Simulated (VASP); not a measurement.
# MgB2 (P6/mmm) in VASP: a series of runs

Runs on MgB2. Level: LDA. Tasks: single point, relaxation of cell and atoms.

Everything below comes from runs of VASP 6.6.1. Logs are shortened: lines on timing, memory, paths and dates and some standing lists are left out, and cuts for length are marked.

## Step 1: The cell of the first run

The structure is hexagonal, space group P6/mmm (No. 191). The conventional cell has a = 3.036 Å, b = 3.036 Å, c = 3.453 Å, α = 90.00°, β = 90.00°, γ = 120.00°. Within 3.2 Å of Mg (site symmetry 6/mmm) lie 12 B at 2.46 Å and 6 Mg at 3.04 Å. B (site symmetry -6m2) has 3 B at 1.75 Å within 2.3 Å.

## Step 2: Single point, LDA

INCAR reads:

```
SYSTEM = MgB2
PREC = Accurate
ENCUT = 520
EDIFF = 1E-6
ISMEAR = 0
SIGMA = 0.1
LREAL = .False.
LASPH = .True.
NELM = 100
ALGO = Normal
ISIF = 2
LWAVE = .False.
LCHARG = .False.
GGA = CA
NBANDS = 11
```

KPOINTS reads:

```
regular mesh
0
Gamma
  24 24 18
  0 0 0
```

POSCAR reads:

```
MgB2
1.0
    3.0363664643      0.0000000000      0.0000000000
   -1.5181832322      2.6295704933      0.0000000000
    0.0000000000      0.0000000000      3.4531702179
Mg B
1 2
Direct
    0.0000000000      0.0000000000      0.0000000000
    0.3333333333      0.6666666667      0.5000000000
    0.6666666667      0.3333333333      0.5000000000
```

Potentials or basis: VASP PAW LDA potentials, release 64 (Mg, B).

On the command line:

```sh
$ cat potpaw_LDA.64/Mg/POTCAR potpaw_LDA.64/B/POTCAR > POTCAR
$ mpirun -np 1 vasp_std > vasp.out
```

OUTCAR:

```text
SYSTEM = MgB2
   PREC = Accurate
   ENCUT = 520
   EDIFF = 1E-6
   ISMEAR = 0
   LREAL = .False.
   LASPH = .True.
   NELM = 100
   ISIF = 2
   GGA = CA

 ion  position               nearest neighbor table
   1  0.000  0.000  0.000-   2 2.46   3 2.46   2 2.46   3 2.46   3 2.46   3 2.46   2 2.46   2 2.46
                             3 2.46   3 2.46   2 2.46   2 2.46
   2  0.333  0.667  0.500-   3 1.75   3 1.75   3 1.75   1 2.46   1 2.46   1 2.46   1 2.46   1 2.46
                             1 2.46
   3  0.667  0.333  0.500-   2 1.75   2 1.75   2 1.75   1 2.46   1 2.46   1 2.46   1 2.46   1 2.46
                             1 2.46

  LATTYP: Found a hexagonal cell.
 ALAT       =     3.0363664643
 C/A-ratio  =     1.1372705694

  Lattice vectors:

 A1 = (   3.0363664643,   0.0000000000,   0.0000000000)
 A2 = (  -1.5181832322,   2.6295704933,   0.0000000000)
 A3 = (   0.0000000000,   0.0000000000,   3.4531702179)

Analysis of symmetry for initial positions (statically):
=====================================================================
 Subroutine PRICEL returns:
 Original cell was already a primitive cell.

 Routine SETGRP: Setting up the symmetry group for a
 hexagonal supercell.

 Subroutine GETGRP returns: Found 24 space group operations
 (whereof 24 operations were pure point group operations)
 out of a pool of 24 trial point group operations.

The static configuration has the point symmetry D_6h.

Analysis of symmetry for dynamics (positions and initial velocities):
=====================================================================
 Subroutine PRICEL returns:
 Original cell was already a primitive cell.

 Routine SETGRP: Setting up the symmetry group for a
 hexagonal supercell.

 Subroutine GETGRP returns: Found 24 space group operations
 (whereof 24 operations were pure point group operations)
 out of a pool of 24 trial point group operations.

The dynamic configuration has the point symmetry D_6h.

 Subroutine INISYM returns: Found 24 space group operations
 (whereof 24 operations are pure point group operations),
 and found     1 'primitive' translations

----------------------------------------------------------------------------------------

                                     Primitive cell

  volume of cell :      27.5713

  direct lattice vectors                    reciprocal lattice vectors
     3.036366464  0.000000000  0.000000000     0.329341011  0.190145121  0.000000000
    -1.518183232  2.629570493  0.000000000     0.000000000  0.380290242  0.000000000
     0.000000000  0.000000000  3.453170218     0.000000000  0.000000000  0.289588968

  length of vectors
     3.036366464  3.036366464  3.453170218     0.380290242  0.380290242  0.289588968

  position of ions in fractional coordinates (direct lattice)
     0.000000000  0.000000000  0.000000000
     0.333333333  0.666666667  0.500000000
     0.666666667  0.333333333  0.500000000

  ion indices of the primitive-cell ions
   primitive index   ion index
                 1           1
                 2           2
                 3           3

----------------------------------------------------------------------------------------

 KPOINTS: regular mesh

Automatic generation of k-mesh.
 Grid dimensions read from file:
 generate k-points for:   24   24   18

 Generating k-lattice:

  Cartesian coordinates                     Fractional coordinates (reciprocal lattice)
     0.013722542  0.007922713  0.000000000     0.041666667 -0.000000000  0.000000000
     0.000000000  0.015845427  0.000000000     0.000000000  0.041666667  0.000000000
     0.000000000  0.000000000  0.016088276     0.000000000  0.000000000  0.055555556

  Length of vectors
     0.015845427  0.015845427  0.016088276

  Shift w.r.t. Gamma in fractional coordinates (k-lattice)
     0.000000000  0.000000000  0.000000000

 Subroutine IBZKPT returns following result:
 ===========================================

 Found    610 irreducible k-points:

 Following reciprocal coordinates:
            Coordinates               Weight
  0.000000  0.000000  0.000000      1.000000
  0.041667  0.000000  0.000000      6.000000
  0.083333 -0.000000  0.000000      6.000000
  0.125000  0.000000  0.000000      6.000000
  0.166667 -0.000000  0.000000      6.000000
  0.208333 -0.000000  0.000000      6.000000
[... 16 lines left out ...]
  0.416667  0.041667  0.000000     12.000000
  0.458333  0.041667  0.000000     12.000000
 [... further k-points ...]
   k-points           NKPTS =    610   k-points in BZ     NKDIM =    610   number of bands    NBANDS=     11
   number of dos      NEDOS =    301   number of ions     NIONS =      3
   total plane-waves  NPLWV =  16128
   dimension x,y,z NGX =    24 NGY =   24 NGZ =   28
   dimension x,y,z NGXF=    48 NGYF=   48 NGZF=   56
   ions per type =               1   2
   NGX,Y,Z   is equivalent  to a cutoff of  13.14, 13.14, 13.48 a.u.
   NGXF,Y,Z  is equivalent  to a cutoff of  26.28, 26.28, 26.96 a.u.
 SYSTEM =  MgB2
   PREC   = accura    normal or accurate (medium, high low for compatibility)
   ISTART =      0    job   : 0-new  1-cont  2-samecut
   ICHARG =      2    charge: 1-file 2-atom 10-const
   ISPIN  =      1    spin polarized calculation?
   LNONCOLLINEAR =      F non collinear calculations
   LSORBIT =      F    spin-orbit coupling
   LASPH  =      T    aspherical Exc in radial PAW
   ENCUT  =  520.0 eV  38.22 Ry    6.18 a.u.   5.65  5.65  6.42*2*pi/ulx,y,z
   NELM   =    100;   NELMIN=  2; NELMDL= -5     # of ELM steps
   EDIFF  = 0.1E-05   stopping-criterion for ELM
   LREAL  =      F    real-space projection
[... 7 lines left out ...]
   TEBEG  =    0.0;   TEEND  =   0.0 temperature during run
   PSTRESS=    0.0 pullay stress
   NELECT =       8.0000    total number of electrons
   NUPDOWN=      -1.0000    fix difference up-down
   EMIN   =  10.00;   EMAX   =-10.00  energy-range for DOS
   EFERMI =   0.00;   METHOD = LEGACY
   ISMEAR =     0;   SIGMA  =   0.10  broadening in eV -4-tet -1-fermi 0-gaus
   EFERMI_NEDOS =   21; number of points for ismear=-14 and -15
   IALGO  =     38    algorithm
   IMIX   =      4    mixing-type and parameters
     AMIX     =   0.40;   BMIX     =  1.00
     AMIX_MAG =   1.60;   BMIX_MAG =  1.00
  volume/ion in A,a.u.               =       9.19        62.02
  Fermi-wavevector in a.u.,A,eV,Ry     =   1.083808  2.048101 15.981955  1.174641
  Thomas-Fermi vector in A             =   2.219883
   LORBIT       =      0    0 simple, 1 ext, 2 COOP (PROOUT), +10 PAW based schemes
   GGA     = CA    functional components
   LHFCALC =     F    Hartree Fock is set to
   AEXX    =    0.0000 exact exchange contribution
   IVDW    =     0    specifies the selected vdW correction
   LEPSILON=     F    determine dielectric tensor
   LRPA    =     F    only Hartree local field effects (RPA)
 non-spin polarized calculation
 Gauss-broadening in eV      SIGMA  =   0.10
  energy-cutoff  :      520.00
  volume of cell :       27.57
 maximum number of plane-waves:       763
 NGX is ok and might be reduce to    24
   NGX = 11   NGY = 11   NGZ = 13

 number of electron       8.0000000 magnetization

 Free energy of the ion-electron system (eV)
  ---------------------------------------------------
  ext. energy  EPLUGINS =         0.00000000
  ---------------------------------------------------
  free energy    TOTEN  =       -17.28913460 eV

  energy without entropy =      -17.28575038  energy(sigma->0) =      -17.28744249

 E-fermi :   5.5660     XC(G=0): -11.3027

 val. band max:        5.5577529089   @ k =   0.2500   0.2500   0.4444
 cond. band min:       5.5733148341   @ k =   0.1250   0.0000   0.2778
 fundamental gap:      0.0155619251
 Fermi energy:         5.5660466833

 k-point     1 :       0.0000    0.0000    0.0000
  band No.  band energies     occupation
      1      -7.0065      2.00000
      2       2.6019      2.00000
      3       5.9576      0.00000
      4       5.9576      0.00000
      5       7.4358      0.00000
      6      12.0413      0.00000
      7      12.0413      0.00000
      8      14.3082      0.00000
      9      15.8361      0.00000
     10      18.6378      0.00000
     11      22.0801      0.00000

 k-point     2 :       0.0417    0.0000    0.0000
  band No.  band energies     occupation
      1      -6.9756      2.00000
      2       2.6320      2.00000
      3       5.7968      0.00110
      4       5.8788      0.00001
      5       7.4605      0.00000
      6      12.0370      0.00000
      7      12.1830      0.00000
      8      14.3601      0.00000
      9      15.7240      0.00000
     10      18.7928      0.00000
     11      21.9796      0.00000

 k-point     3 :       0.0833   -0.0000    0.0000
  band No.  band energies     occupation
      1      -6.8830      2.00000
      2       2.7221      2.00000
      3       5.3489      1.99786
      4       5.6638      0.16663
      5       7.5387      0.00000
      6      11.9921      0.00000
      7      12.5859      0.00000
      8      14.5226      0.00000
      9      15.3978      0.00000
     10      19.2341      0.00000
     11      21.5780      0.00000

 k-point     4 :       0.1250    0.0000    0.0000
  band No.  band energies     occupation
      1      -6.7289      2.00000
      2       2.8717      2.00000
      3       4.6936      2.00000
      4       5.3611      1.99625
      5       7.6736      0.00000
      6      11.8690      0.00000
      7      13.1998      0.00000
      8      14.7743      0.00000
      9      14.8845      0.00000
     10      19.9043      0.00000
     11      21.1322      0.00000

 k-point     5 :       0.1667   -0.0000    0.0000
  band No.  band energies     occupation
      1      -6.5139      2.00000
      2       3.0800      2.00000
      3       3.9115      2.00000
      4       5.0184      2.00000
      5       7.8626      0.00000
      6      11.6793      0.00000
      7      13.9728      0.00000
      8      14.2231      0.00000
      9      15.0330      0.00000
     10      20.6997      0.00000
     11      20.7624      0.00000
[... 211 lines left out ...]
 k-point    21 :       0.3333    0.0417    0.0000
  band No.  band energies     occupation
      1      -4.7928      2.00000
      2       0.0433      2.00000
      3       3.5527      2.00000
      4       4.6858      2.00000
      5       9.2152      0.00000
      6      10.5420      0.00000
      7      11.0181      0.00000
      8      14.3045      0.00000
      9      18.2634      0.00000
     10      18.5249      0.00000
     11      20.1544      0.00000

 k-point    22 :       0.3750    0.0417    0.0000
  band No.  band energies     occupation
      1      -4.2627      2.00000
      2      -0.7688      2.00000
      3       3.3804      2.00000
      4       5.1267      2.00000
      5       9.4825      0.00000
      6       9.8067      0.00000
      7      11.0084      0.00000
      8      13.8611      0.00000
      9      18.2911      0.00000
     10      19.0453      0.00000
     11      20.2244      0.00000

 k-point    23 :       0.4167    0.0417    0.0000
  band No.  band energies     occupation
      1      -3.6873      2.00000
      2      -1.5349      2.00000
      3       3.2641      2.00000
      4       5.5320      1.36972
      5       9.1996      0.00000
      6       9.6596      0.00000
      7      11.0952      0.00000
      8      13.4508      0.00000
      9      18.1379      0.00000
     10      19.4092      0.00000
     11      20.6248      0.00000

 k-point    24 :       0.4583    0.0417    0.0000
  band No.  band energies     occupation
      1      -3.1094      2.00000
      2      -2.2089      2.00000
      3       3.2055      2.00000
      4       5.8003      0.00093
      5       8.8289      0.00000
      6       9.7389      0.00000
      7      11.2030      0.00000
      8      13.1845      0.00000
      9      18.0621      0.00000
     10      19.4843      0.00000
     11      20.6047      0.00000

 [... further k-points ...]
[... 5 lines left out ...]
  --------------------------------------------------------------------------------------
  -------------------------------------------------------------------------------------
  Total       -0.0957666     -0.0957666     -0.1147642      0.0000000     -0.0000000     -0.0000000
  in kB       -5.5650327     -5.5650327     -6.6689882      0.0000000     -0.0000000     -0.0000000
  external PRESSURE =      -5.9330179 kB  Pullay stress =       0.0000000 kB

 VOLUME and BASIS-vectors are now :
 -----------------------------------------------------------------------------
  energy-cutoff  :      520.00
  volume of cell :       27.57
      direct lattice vectors                 reciprocal lattice vectors
     3.036366464  0.000000000  0.000000000     0.329341011  0.190145121  0.000000000
    -1.518183232  2.629570493  0.000000000     0.000000000  0.380290242  0.000000000
     0.000000000  0.000000000  3.453170218     0.000000000  0.000000000  0.289588968

 POSITION                                       TOTAL-FORCE (eV/Angst)
 -----------------------------------------------------------------------------------
      0.00000      0.00000      0.00000        -0.000000      0.000000      0.000000
     -0.00000      1.75305      1.72659         0.000000      0.000000      0.000000
      1.51818      0.87652      1.72659        -0.000000      0.000000     -0.000000
 -----------------------------------------------------------------------------------
    total drift:                                0.000000     -0.000000      0.000000

  FREE ENERGIE OF THE ION-ELECTRON SYSTEM (eV)
  ---------------------------------------------------
  free  energy   TOTEN  =       -17.2891345983 eV

  energy  without entropy=      -17.2857503804  energy(sigma->0) =      -17.28744249
```

Run time: 1.8 min. Hardware: 1 thread of AMD EPYC 7R13, shared host; peak memory 0.27 GiB.

Results:

| Property | Result |
| --- | --- |
| Free energy | -17.2891 eV |
| Pressure | -0.6 GPa |
| Band gap on the k mesh | zero (bands 4 and 5 overlap by 3.96 eV) |

## Step 3: Relaxation of cell and atoms, LDA

This run uses another cell than the first one, of 9.64 Å³/atom.

INCAR reads:

```
ALGO = Normal ; EDIFF = 1E-7
EDIFFG = -0.003 ; ENCUT = 600
IBRION = 2 ; ISIF = 3
ISMEAR = 0 ; LASPH = T
LCHARG = F ; LREAL = F
LWAVE = F ; NELM = 100
NSW = 80 ; PREC = Accurate
SIGMA = 0.1
```

KPOINTS reads:

```
k-points
0
Gamma
  24 24 18
```

POSCAR reads:

```
MgB2
1.0
    3.0800000000      0.0000000000      0.0000000000
   -1.5400000000      2.6673582400      0.0000000000
    0.0000000000      0.0000000000      3.5200000000
Mg B
1 2
Direct
    0.0000000000      0.0000000000      0.0000000000
    0.3333333333      0.6666666667      0.5000000000
    0.6666666667      0.3333333333      0.5000000000
```

Potentials or basis: VASP PAW LDA potentials, release 64 (Mg, B).

On the command line:

```sh
$ cat potpaw_LDA.64/Mg/POTCAR potpaw_LDA.64/B/POTCAR > POTCAR
$ mpirun -np 1 vasp_std > vasp.out
```

Wall time 5.7 min (1 thread of AMD EPYC 7R13, shared host); peak memory 0.3 GiB.

It converged, with:

| Property | Result |
| --- | --- |
| Free energy | -17.2916 eV |
| Relaxed volume | 9.15 Å³/atom |
| Relaxed cell | a = 3.033 Å, b = 3.033 Å, c = 3.446 Å, α = 90.00°, β = 90.00°, γ = 120.00° |
| Space group after relaxing (to 0.1 Å) | P6/mmm (No. 191) |
| Energy gained by relaxing | 11.8 meV/atom |
| Ionic steps | 5 |
| Pressure after relaxing | 0.0 GPa |
| Band gap on the k mesh | zero (bands 4 and 5 overlap by 3.98 eV) |

The path:
| step | energy change (eV) | largest force (eV/Å) | pressure (GPa) | volume (Å³) |
| --- | --- | --- | --- | --- |
| 1 | 0.0000 | 0.0000 | -7.60 | 28.92 |
| 2 | -0.0288 | 0.0000 | 3.12 | 27.05 |
| 3 | -0.0339 | 0.0000 | -0.11 | 27.55 |
| 4 | -0.0353 | 0.0000 | -0.01 | 27.48 |
| 5 | -0.0354 | 0.0000 | 0.02 | 27.46 |

Final structure:
```
Mg B
1.0
     3.03341    0.00000    0.00000
    -1.51671    2.62701    0.00000
     0.00000    0.00000    3.44598
Mg B
1 2
Direct
  0.00000 0.00000 0.00000
  0.33333 0.66667 0.50000
  0.66667 0.33333 0.50000
```

Levels at points of the mesh, in eV from the Fermi level:
| k point | band 1 | band 2 | band 3 | band 4 | band 5 | band 6 | band 7 | band 8 |
| --- | --- | --- | --- | --- | --- | --- | --- | --- |
| (0.00, 0.00, 0.00) | -12.60 | -2.96 | 0.39 | 0.39 | 1.90 | 6.48 | 6.48 | 8.77 |
| (0.50, 0.00, 0.00) | -8.55 | -7.98 | -2.23 | 0.25 | 3.24 | 4.03 | 5.68 | 7.60 |
| (0.00, 0.00, 0.50) | -11.20 | -7.65 | 0.80 | 0.80 | 6.80 | 6.80 | 8.19 | 10.47 |
| (0.50, 0.00, 0.50) | -7.49 | -7.01 | -3.68 | -1.93 | -1.34 | 6.14 | 9.10 | 9.18 |
